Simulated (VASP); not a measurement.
# Be (P6_3/mmc) in VASP: relaxation of cell and atoms with r2SCAN

Aim: the relaxation of cell and atoms of Be with r2SCAN.

All numbers are computed with VASP 6.6.1; they aren't measurements. Logs are shortened: lines on timing, memory, paths and dates and some standing lists are left out, and cuts for length are marked.

## (1) The cell of the first run

The structure is hexagonal, space group P6_3/mmc (No. 194). Conventional cell: a = 2.285 Å, b = 2.285 Å, c = 3.584 Å, α = 90.00°, β = 90.00°, γ = 120.00°. Within 2.9 Å of Be (site symmetry -6m2) lie 12 Be at 2.23 to 2.29 Å.

## (2) Relaxation of cell and atoms, r2SCAN

POSCAR reads:

```
Be
1.0
    2.2853000000      0.0000000000      0.0000000000
   -1.1426500000      1.9791278553      0.0000000000
    0.0000000000      0.0000000000      3.5842000000
Be
2
Direct
    0.3333333333      0.6666666667      0.2500000000
    0.6666666667      0.3333333333      0.7500000000
```

INCAR.step1 reads:

```
  PREC = Accurate
  ENCUT = 600
  ISMEAR = -1
  SIGMA = 0.05
  LREAL = False
  LASPH = True
  NELM = 60
  GGA = PE
  ALGO = Normal
  EDIFF = 1E-4
  LWAVE = True
  LCHARG = False
```

INCAR.step2 reads:

```
  PREC = Accurate
  ENCUT = 600
  EDIFF = 1E-7
  ISMEAR = -1
  SIGMA = 0.05
  LREAL = False
  LASPH = True
  NELM = 60
  ALGO = Normal
  ISIF = 3
  LWAVE = False
  LCHARG = False
  METAGGA = R2SCAN
  LMIXTAU = True
  IBRION = 2
  NSW = 100
  EDIFFG = -0.002
  ISTART = 1
```

KPOINTS reads:

```
Automatic mesh
0
Gamma
  24 24 14
```

Potentials or basis: VASP PAW PBE potentials, release 64 (Be).

Launch:

```console
$ cat potpaw_PBE.64/Be/POTCAR > POTCAR
$ cp INCAR.step1 INCAR
$ mpirun -np 1 vasp_std > vasp.out
$ cp INCAR.step2 INCAR
$ mpirun -np 1 vasp_std > vasp.out
```

OUTCAR:

```text
PREC = Accurate
   ENCUT = 600
   EDIFF = 1E-7
   ISMEAR = -1
   LREAL = False
   LASPH = True
   NELM = 60
   ISIF = 3
   METAGGA = R2SCAN
   IBRION = 2
   NSW = 100
   EDIFFG = -0.002
   ISTART = 1

 ion  position               nearest neighbor table
   1  0.333  0.667  0.250-   2 2.23   2 2.23   2 2.23   2 2.23   2 2.23   2 2.23
   2  0.667  0.333  0.750-   1 2.23   1 2.23   1 2.23   1 2.23   1 2.23   1 2.23

  LATTYP: Found a hexagonal cell.
 ALAT       =     2.2853000000
 C/A-ratio  =     1.5683717674

  Lattice vectors:

 A1 = (   2.2853000000,   0.0000000000,   0.0000000000)
 A2 = (  -1.1426500000,   1.9791278553,   0.0000000000)
 A3 = (   0.0000000000,   0.0000000000,   3.5842000000)

Analysis of symmetry for initial positions (statically):
=====================================================================
 Subroutine PRICEL returns:
 Original cell was already a primitive cell.

 Routine SETGRP: Setting up the symmetry group for a
 hexagonal supercell.

 Subroutine GETGRP returns: Found 24 space group operations
 (whereof 12 operations were pure point group operations)
 out of a pool of 24 trial point group operations.

The static configuration has the point symmetry D_3d.
 The point group associated with its full space group is D_6h.

Analysis of symmetry for dynamics (positions and initial velocities):
=====================================================================
 Subroutine PRICEL returns:
 Original cell was already a primitive cell.

 Routine SETGRP: Setting up the symmetry group for a
 hexagonal supercell.

 Subroutine GETGRP returns: Found 24 space group operations
 (whereof 12 operations were pure point group operations)
 out of a pool of 24 trial point group operations.

The dynamic configuration has the point symmetry D_3d.
 The point group associated with its full space group is D_6h.

 Subroutine INISYM returns: Found 24 space group operations
 (whereof 12 operations are pure point group operations),
 and found     1 'primitive' translations

----------------------------------------------------------------------------------------

                                     Primitive cell

  volume of cell :      16.2110

  direct lattice vectors                    reciprocal lattice vectors
     2.285300000  0.000000000  0.000000000     0.437579311  0.252636533  0.000000000
    -1.142650000  1.979127855  0.000000000     0.000000000  0.505273066  0.000000000
     0.000000000  0.000000000  3.584200000     0.000000000  0.000000000  0.279002288

  length of vectors
     2.285300000  2.285300000  3.584200000     0.505273066  0.505273066  0.279002288

  position of ions in fractional coordinates (direct lattice)
     0.333333333  0.666666667  0.250000000
     0.666666667  0.333333333  0.750000000

  ion indices of the primitive-cell ions
   primitive index   ion index
                 1           1
                 2           2

----------------------------------------------------------------------------------------

 KPOINTS: Automatic mesh

Automatic generation of k-mesh.
 Grid dimensions read from file:
 generate k-points for:   24   24   14

 Generating k-lattice:

  Cartesian coordinates                     Fractional coordinates (reciprocal lattice)
     0.018232471  0.010526522  0.000000000     0.041666667  0.000000000  0.000000000
     0.000000000  0.021053044  0.000000000     0.000000000  0.041666667  0.000000000
     0.000000000  0.000000000  0.019928735     0.000000000  0.000000000  0.071428571

  Length of vectors
     0.021053044  0.021053044  0.019928735

  Shift w.r.t. Gamma in fractional coordinates (k-lattice)
     0.000000000  0.000000000  0.000000000

 Subroutine IBZKPT returns following result:
 ===========================================

 Found    488 irreducible k-points:

 Following reciprocal coordinates:
            Coordinates               Weight
  0.000000  0.000000  0.000000      1.000000
  0.041667  0.000000  0.000000      6.000000
  0.083333 -0.000000  0.000000      6.000000
  0.125000  0.000000  0.000000      6.000000
  0.166667  0.000000  0.000000      6.000000
  0.208333 -0.000000  0.000000      6.000000
[... 16 lines left out ...]
  0.416667  0.041667  0.000000     12.000000
  0.458333  0.041667  0.000000     12.000000
 [... further k-points ...]
   k-points           NKPTS =    488   k-points in BZ     NKDIM =    488   number of bands    NBANDS=      6
   number of dos      NEDOS =    301   number of ions     NIONS =      2
   total plane-waves  NPLWV =   9720
   dimension x,y,z NGX =    18 NGY =   18 NGZ =   30
   dimension x,y,z NGXF=    36 NGYF=   36 NGZF=   60
   ions per type =               2
   NGX,Y,Z   is equivalent  to a cutoff of  13.09, 13.09, 13.91 a.u.
   NGXF,Y,Z  is equivalent  to a cutoff of  26.19, 26.19, 27.83 a.u.
 SYSTEM =  unknown system
   PREC   = accura    normal or accurate (medium, high low for compatibility)
   ISTART =      1    job   : 0-new  1-cont  2-samecut
   ICHARG =      0    charge: 1-file 2-atom 10-const
   ISPIN  =      1    spin polarized calculation?
   LNONCOLLINEAR =      F non collinear calculations
   LSORBIT =      F    spin-orbit coupling
   LASPH  =      T    aspherical Exc in radial PAW
   ENCUT  =  600.0 eV  44.10 Ry    6.64 a.u.   4.56  4.56  7.16*2*pi/ulx,y,z
   NELM   =     60;   NELMIN=  2; NELMDL=  0     # of ELM steps
   EDIFF  = 0.1E-06   stopping-criterion for ELM
   LREAL  =      F    real-space projection
   EDIFFG = -.2E-02   stopping-criterion for IOM
   NSW    =    100    number of steps for IOM
   IBRION =      2    ionic relax: 0-MD 1-quasi-New 2-CG
   NFREE  =      1    steps in history (QN), initial steepest desc. (CG)
   ISIF   =      3    stress and relaxation
   ISYM   =      2    0-nonsym 1-usesym 2-fastsym
   POTIM  = 0.5000    time-step for ionic-motion
   TEBEG  =    0.0;   TEEND  =   0.0 temperature during run
   PSTRESS=    0.0 pullay stress
   NELECT =       4.0000    total number of electrons
   NUPDOWN=      -1.0000    fix difference up-down
   EMIN   =  10.00;   EMAX   =-10.00  energy-range for DOS
   EFERMI =   0.00;   METHOD = LEGACY
   ISMEAR =    -1;   SIGMA  =   0.05  broadening in eV -4-tet -1-fermi 0-gaus
   EFERMI_NEDOS =   21; number of points for ismear=-14 and -15
   IALGO  =     38    algorithm
   IMIX   =      4    mixing-type and parameters
     AMIX     =   0.40;   BMIX     =  1.00
     AMIX_MAG =   1.60;   BMIX_MAG =  1.00
  volume/ion in A,a.u.               =       8.11        54.70
  Fermi-wavevector in a.u.,A,eV,Ry     =   1.026814  1.940397 14.345258  1.054347
  Thomas-Fermi vector in A             =   2.160726
   LORBIT       =      0    0 simple, 1 ext, 2 COOP (PROOUT), +10 PAW based schemes
   METAGGA = R2SCAN    functional components
   LHFCALC =     F    Hartree Fock is set to
   AEXX    =    0.0000 exact exchange contribution
   IVDW    =     0    specifies the selected vdW correction
   LEPSILON=     F    determine dielectric tensor
   LRPA    =     F    only Hartree local field effects (RPA)
 conjugate gradient relaxation of ions
 non-spin polarized calculation
  energy-cutoff  :      600.00
  volume of cell :       16.21
 maximum number of plane-waves:       557
   NGX =  9   NGY =  9   NGZ = 15

--------------------------------------- Ionic step        1  -------------------------------------------

 number of electron       4.0000000 magnetization

 Free energy of the ion-electron system (eV)
  ---------------------------------------------------
  ext. energy  EPLUGINS =         0.00000000
  ---------------------------------------------------
  free energy    TOTEN  =        -8.67662628 eV

  energy without entropy =       -8.67491517  energy(sigma->0) =       -8.67577072

------------------------ aborting loop because EDIFF is reached ----------------------------------------

  FORCE on cell =-STRESS in cart. coord.  units (eV):
  Direction    XX          YY          ZZ          XY          YZ          ZX
  --------------------------------------------------------------------------------------
  -------------------------------------------------------------------------------------
  Total       -0.3170728     -0.3170728     -0.1938362     -0.0000000      0.0000000      0.0000000
  in kB      -31.3372007    -31.3372007    -19.1573863     -0.0000000      0.0000000      0.0000000
  external PRESSURE =     -27.2772626 kB  Pullay stress =       0.0000000 kB

 VOLUME and BASIS-vectors are now :
 -----------------------------------------------------------------------------
  energy-cutoff  :      600.00
  volume of cell :       16.21
      direct lattice vectors                 reciprocal lattice vectors
     2.285300000  0.000000000  0.000000000     0.437579311  0.252636533  0.000000000
    -1.142650000  1.979127855  0.000000000     0.000000000  0.505273066  0.000000000
     0.000000000  0.000000000  3.584200000     0.000000000  0.000000000  0.279002288
[... 109 lines left out ...]
 POSITION                                       TOTAL-FORCE (eV/Angst)
 -----------------------------------------------------------------------------------
     -0.00000      1.30754      0.89112         0.000000      0.000000      0.000000
      1.13236      0.65377      2.67336        -0.000000     -0.000000      0.000000
 -----------------------------------------------------------------------------------
    total drift:                                0.000000     -0.000000      0.000000

  FREE ENERGIE OF THE ION-ELECTRON SYSTEM (eV)
  ---------------------------------------------------
  free  energy   TOTEN  =        -8.6800485385 eV

  energy  without entropy=       -8.6783592465  energy(sigma->0) =       -8.67920389

--------------------------------------- Ionic step        5  -------------------------------------------

 number of electron       4.0000000 magnetization

 Free energy of the ion-electron system (eV)
  ---------------------------------------------------
  ext. energy  EPLUGINS =         0.00000000
  ---------------------------------------------------
  free energy    TOTEN  =        -8.68005928 eV

  energy without entropy =       -8.67837252  energy(sigma->0) =       -8.67921590

 E-fermi :   7.0701     XC(G=0): -11.2561

 val. band max:        7.0472620927   @ k =   0.3333   0.2917   0.3571
 cond. band min:       7.0761225956   @ k =   0.2917   0.2917   0.0000
 fundamental gap:      0.0288605029
 Fermi energy:         7.0700764818

 k-point     1 :       0.0000    0.0000    0.0000
  band No.  band energies     occupation
      1      -5.1157      2.00000
      2       2.3648      2.00000
      3       8.1642      0.00000
      4      24.4413      0.00000
      5      24.4413      0.00000
      6      27.4689      0.00000

 k-point     2 :       0.0417    0.0000    0.0000
  band No.  band energies     occupation
      1      -5.0618      2.00000
      2       2.4344      2.00000
      3       8.1828      0.00000
      4      23.9522      0.00000
      5      24.0638      0.00000
      6      27.4760      0.00000
[... 181 lines left out ...]
 k-point    23 :       0.4167    0.0417    0.0000
  band No.  band energies     occupation
      1       0.7341      2.00000
      2       4.9624      2.00000
      3       9.8080      0.00000
      4      13.8975      0.00000
      5      15.4901      0.00000
      6      16.5306      0.00000

 k-point    24 :       0.4583    0.0417    0.0000
  band No.  band energies     occupation
      1       1.6028      2.00000
      2       3.9754      2.00000
      3      10.8871      0.00000
      4      14.1646      0.00000
      5      14.2484      0.00000
      6      16.1117      0.00000

 [... further k-points ...]

------------------------ aborting loop because EDIFF is reached ----------------------------------------

  FORCE on cell =-STRESS in cart. coord.  units (eV):
  Direction    XX          YY          ZZ          XY          YZ          ZX
  --------------------------------------------------------------------------------------
  -------------------------------------------------------------------------------------
  Total        0.0036388      0.0036388      0.0032209      0.0000000      0.0000000      0.0000000
  in kB        0.3681541      0.3681541      0.3258696      0.0000000      0.0000000      0.0000000
  external PRESSURE =       0.3540593 kB  Pullay stress =       0.0000000 kB

 VOLUME and BASIS-vectors are now :
 -----------------------------------------------------------------------------
  energy-cutoff  :      600.00
  volume of cell :       15.84
      direct lattice vectors                 reciprocal lattice vectors
     2.264189877  0.000000000  0.000000000     0.441659072  0.254991984 -0.000000000
    -1.132094939  1.960845953  0.000000000     0.000000000  0.509983968 -0.000000000
    -0.000000000  0.000000000  3.566837558     0.000000000 -0.000000000  0.280360399

 POSITION                                       TOTAL-FORCE (eV/Angst)
 -----------------------------------------------------------------------------------
     -0.00000      1.30723      0.89171        -0.000000     -0.000000      0.000000
      1.13209      0.65362      2.67513         0.000000      0.000000     -0.000000
 -----------------------------------------------------------------------------------
    total drift:                                0.000000     -0.000000      0.000000

  FREE ENERGIE OF THE ION-ELECTRON SYSTEM (eV)
  ---------------------------------------------------
  free  energy   TOTEN  =        -8.6800592840 eV

  energy  without entropy=       -8.6783725209  energy(sigma->0) =       -8.67921590

 reached required accuracy - stopping structural energy minimisation
```

It took 8.9 min on 1 thread of Intel Xeon 8481C, shared host; peak memory 0.18 GiB.

What came out:

```
Free energy                           : -8.6801 eV
Relaxed volume                        : 7.92 Å³/atom
Relaxed cell                          : a = 2.264 Å, b = 2.264 Å, c = 3.567 Å, α = 90.00°, β = 90.00°, γ = 120.00°
Space group after relaxing (to 0.1 Å) : P6_3/mmc (No. 194)
Energy gained by relaxing             : 1.7 meV/atom
Ionic steps                           : 5
Pressure after relaxing               : 0.0 GPa
Band gap on the k mesh                : zero (bands 2 and 3 overlap by 2.21 eV)
```

The path:
| step | energy change (eV) | largest force (eV/Å) | pressure (GPa) | volume (Å³) |
| --- | --- | --- | --- | --- |
| 1 | 0.0000 | 0.0000 | -2.73 | 16.21 |
| 2 | -0.0033 | 0.0000 | -0.37 | 15.89 |
| 3 | -0.0034 | 0.0000 | 0.01 | 15.84 |
| 4 | -0.0034 | 0.0000 | 0.07 | 15.83 |
| 5 | -0.0034 | 0.0000 | 0.04 | 15.84 |

Final structure:
```
CELL_PARAMETERS angstrom
2.26419 0.00000 0.00000
-1.13209 1.96085 0.00000
0.00000 0.00000 3.56684
ATOMIC_POSITIONS crystal
Be 0.33333 0.66667 0.25000
Be 0.66667 0.33333 0.75000
```

Caveat: the PAW data sets were made with another functional, which shifts forces and pressure a little.

The gap in the log of VASP goes by the Fermi energy; the results here count the filled bands.